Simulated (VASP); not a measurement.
# Ba (Im-3m) in VASP: single point with LDA

Aim: the single point of Ba with LDA.

All numbers are computed with VASP 6.6.1; they aren't measurements. Logs are shortened: lines on timing, memory, paths and dates and some standing lists are left out, and cuts for length are marked.

## (1) The cell of the first run

Symmetry: Im-3m, No. 229, cubic system. The conventional cell has a = 4.751 Å, b = 4.751 Å, c = 4.751 Å, α = 90.00°, β = 90.00°, γ = 90.00°. Within 5.4 Å of Ba (site symmetry m-3m) lie 14 Ba at 4.11 to 4.75 Å.

## (2) Single point, LDA

File INCAR:

```
PREC = Accurate
ENCUT = 500
EDIFF = 1E-6
ISMEAR = 0
SIGMA = 0.1
LREAL = F
LASPH = T
NELM = 120
ALGO = Normal
ISIF = 2
LWAVE = F
LCHARG = F
NBANDS = 11
GGA_COMPAT = F
```

File KPOINTS:

```
Automatic mesh
0
Gamma
  12 12 12
```

File POSCAR:

```
Ba
1.0
   -2.3757001088      2.3757001088      2.3757001088
    2.3757001088     -2.3757001088      2.3757001088
    2.3757001088      2.3757001088     -2.3757001088
Ba
1
Direct
    0.0000000000      0.0000000000      0.0000000000
```

Potentials or basis: VASP PAW LDA potentials, release 64 (Ba_sv).

Command:

```sh
$ cat potpaw_LDA.64/Ba_sv/POTCAR > POTCAR
$ mpirun -np 1 vasp_std > vasp.out
```

OUTCAR:

```text
PREC = Accurate
   ENCUT = 500
   EDIFF = 1E-6
   ISMEAR = 0
   LREAL = F
   LASPH = T
   NELM = 120
   ISIF = 2

 ion  position               nearest neighbor table
   1  0.000  0.000  0.000-

  LATTYP: Found a body centered cubic cell.
 ALAT       =     4.7514002176

  Lattice vectors:

 A1 = (  -2.3757001088,   2.3757001088,   2.3757001088)
 A2 = (   2.3757001088,  -2.3757001088,   2.3757001088)
 A3 = (   2.3757001088,   2.3757001088,  -2.3757001088)

Analysis of symmetry for initial positions (statically):
=====================================================================
 Subroutine PRICEL returns:
 Original cell was already a primitive cell.

 Routine SETGRP: Setting up the symmetry group for a
 body centered cubic supercell.

 Subroutine GETGRP returns: Found 48 space group operations
 (whereof 48 operations were pure point group operations)
 out of a pool of 48 trial point group operations.

The static configuration has the point symmetry O_h .

Analysis of symmetry for dynamics (positions and initial velocities):
=====================================================================
 Subroutine PRICEL returns:
 Original cell was already a primitive cell.

 Routine SETGRP: Setting up the symmetry group for a
 body centered cubic supercell.

 Subroutine GETGRP returns: Found 48 space group operations
 (whereof 48 operations were pure point group operations)
 out of a pool of 48 trial point group operations.

The dynamic configuration has the point symmetry O_h .

 Subroutine INISYM returns: Found 48 space group operations
 (whereof 48 operations are pure point group operations),
 and found     1 'primitive' translations

----------------------------------------------------------------------------------------

                                     Primitive cell

  volume of cell :      53.6333

  direct lattice vectors                    reciprocal lattice vectors
    -2.375700109  2.375700109  2.375700109     0.000000000  0.210464275  0.210464275
     2.375700109 -2.375700109  2.375700109     0.210464275  0.000000000  0.210464275
     2.375700109  2.375700109 -2.375700109     0.210464275  0.210464275  0.000000000

  length of vectors
     4.114833292  4.114833292  4.114833292     0.297641431  0.297641431  0.297641431

  position of ions in fractional coordinates (direct lattice)
     0.000000000  0.000000000  0.000000000

[... 73 lines left out ...]
   ENCUT  =  500.0 eV  36.75 Ry    6.06 a.u.   7.50  7.50  7.50*2*pi/ulx,y,z
   NELM   =    120;   NELMIN=  2; NELMDL= -5     # of ELM steps
   EDIFF  = 0.1E-05   stopping-criterion for ELM
   LREAL  =      F    real-space projection
[... 7 lines left out ...]
   TEBEG  =    0.0;   TEEND  =   0.0 temperature during run
   PSTRESS=    0.0 pullay stress
   NELECT =      10.0000    total number of electrons
   NUPDOWN=      -1.0000    fix difference up-down
   EMIN   =  10.00;   EMAX   =-10.00  energy-range for DOS
   EFERMI =   0.00;   METHOD = LEGACY
   ISMEAR =     0;   SIGMA  =   0.10  broadening in eV -4-tet -1-fermi 0-gaus
   EFERMI_NEDOS =   21; number of points for ismear=-14 and -15
   IALGO  =     38    algorithm
   IMIX   =      4    mixing-type and parameters
     AMIX     =   0.40;   BMIX     =  1.00
     AMIX_MAG =   1.60;   BMIX_MAG =  1.00
  volume/ion in A,a.u.               =      53.63       361.94
  Fermi-wavevector in a.u.,A,eV,Ry     =   0.935255  1.767375 11.901034  0.874701
  Thomas-Fermi vector in A             =   2.062143
   LORBIT       =      0    0 simple, 1 ext, 2 COOP (PROOUT), +10 PAW based schemes
   GGA     = CA    functional components
   LHFCALC =     F    Hartree Fock is set to
   AEXX    =    0.0000 exact exchange contribution
   IVDW    =     0    specifies the selected vdW correction
   LEPSILON=     F    determine dielectric tensor
   LRPA    =     F    only Hartree local field effects (RPA)
 non-spin polarized calculation
 Gauss-broadening in eV      SIGMA  =   0.10
  energy-cutoff  :      500.00
  volume of cell :       53.63
 maximum number of plane-waves:      1409
   NGX = 15   NGY = 15   NGZ = 15

 number of electron      10.0000002 magnetization

 Free energy of the ion-electron system (eV)
  ---------------------------------------------------
  ext. energy  EPLUGINS =         0.00000000
  ---------------------------------------------------
  free energy    TOTEN  =        -2.25322592 eV

  energy without entropy =       -2.24753065  energy(sigma->0) =       -2.25037828

 E-fermi :   1.9908     XC(G=0):  -8.1574

 val. band max:        1.9722591221   @ k =   0.2500   0.2500   0.0833
 cond. band min:       2.0027591277   @ k =  -0.4167  -0.4167   0.1667
 fundamental gap:      0.0305000056
 Fermi energy:         1.9908188308

 k-point     1 :       0.0000    0.0000    0.0000
  band No.  band energies     occupation
      1     -26.5840      2.00000
      2     -11.4190      2.00000
      3     -11.4190      2.00000
      4     -11.4190      2.00000
      5      -0.8152      2.00000
      6       3.9230      0.00000
      7       3.9230      0.00000
      8       3.9230      0.00000
      9       5.6191      0.00000
     10       5.6191      0.00000
     11       9.4368      0.00000
[... 309 lines left out ...]
 k-point    24 :       0.4167    0.0833    0.0833
  band No.  band energies     occupation
      1     -26.4942      2.00000
      2     -12.1428      2.00000
      3     -11.7012      2.00000
      4     -11.4800      2.00000
      5       1.3010      2.00000
      6       2.5335      0.00000
      7       3.6205      0.00000
      8       5.7794      0.00000
      9       6.3333      0.00000
     10       8.4255      0.00000
     11       8.6581      0.00000

 [... further k-points ...]

------------------------ aborting loop because EDIFF is reached ----------------------------------------

  FORCE on cell =-STRESS in cart. coord.  units (eV):
  Direction    XX          YY          ZZ          XY          YZ          ZX
  --------------------------------------------------------------------------------------
  -------------------------------------------------------------------------------------
  Total        0.0320126      0.0320126      0.0320126     -0.0000000     -0.0000000      0.0000000
  in kB        0.9563062      0.9563062      0.9563062     -0.0000000     -0.0000000      0.0000000
  external PRESSURE =       0.9563062 kB  Pullay stress =       0.0000000 kB

 VOLUME and BASIS-vectors are now :
 -----------------------------------------------------------------------------
  energy-cutoff  :      500.00
  volume of cell :       53.63
      direct lattice vectors                 reciprocal lattice vectors
    -2.375700109  2.375700109  2.375700109     0.000000000  0.210464275  0.210464275
     2.375700109 -2.375700109  2.375700109     0.210464275  0.000000000  0.210464275
     2.375700109  2.375700109 -2.375700109     0.210464275  0.210464275  0.000000000

 POSITION                                       TOTAL-FORCE (eV/Angst)
 -----------------------------------------------------------------------------------
      0.00000      0.00000      0.00000         0.000000     -0.000000      0.000000
 -----------------------------------------------------------------------------------
    total drift:                               -0.000000     -0.000000      0.000000

  FREE ENERGIE OF THE ION-ELECTRON SYSTEM (eV)
  ---------------------------------------------------
  free  energy   TOTEN  =        -2.2532259206 eV

  energy  without entropy=       -2.2475306474  energy(sigma->0) =       -2.25037828
```

OSZICAR:

```text
N       E                     dE             d eps       ncg     rms          rms(c)
DAV:   1     0.504123914829E+02    0.50412E+02   -0.43928E+03  1584   0.748E+02
DAV:   2     0.108345461788E-01   -0.50402E+02   -0.49020E+02  1879   0.138E+02
DAV:   3    -0.219814459815E+01   -0.22090E+01   -0.21938E+01  2045   0.289E+01
DAV:   4    -0.226347815720E+01   -0.65334E-01   -0.65221E-01  2102   0.442E+00
DAV:   5    -0.226506782463E+01   -0.15897E-02   -0.15895E-02  2112   0.532E-01    0.207E+00
DAV:   6    -0.225737446850E+01    0.76934E-02   -0.59840E-03  2207   0.636E-01    0.120E+00
DAV:   7    -0.225317992654E+01    0.41945E-02   -0.88659E-03  2325   0.781E-01    0.624E-02
DAV:   8    -0.225322424781E+01   -0.44321E-04   -0.11368E-04  1928   0.626E-02    0.102E-02
DAV:   9    -0.225322624167E+01   -0.19939E-05   -0.44518E-06  2131   0.122E-02    0.256E-03
DAV:  10    -0.225322592062E+01    0.32105E-06   -0.37001E-07  1218   0.361E-03
   1 F= -.22532259E+01 E0= -.22503783E+01  d E =-.569527E-02
```

stdout:

```text
POSCAR found type information on POSCAR Ba
 POSCAR found :  1 types and       1 ions
 scaLAPACK will be used
 LDA part: xc-table for (Slater(with rela. corr.)+CA(PZ))
 , standard interpolation
 POSCAR, INCAR and KPOINTS ok, starting setup
 FFT: planning ... GRIDC
 FFT: planning ... GRID_SOFT
 FFT: planning ... GRID
 WAVECAR not read
 entering main loop
```

Run time: 21 s. Hardware: 1 thread of Intel Xeon 8481C, shared host; peak memory 0.17 GiB.

Results:

| Property | Result |
| --- | --- |
| Free energy | -2.2532 eV |
| Pressure | 0.1 GPa |
| Band gap on the k mesh | zero (bands 5 and 6 overlap by 1.48 eV) |

Caveat: spin-orbit coupling is left out, which moves the levels of the heavy elements.

The gap in the log of VASP goes by the Fermi energy; the results here count the filled bands.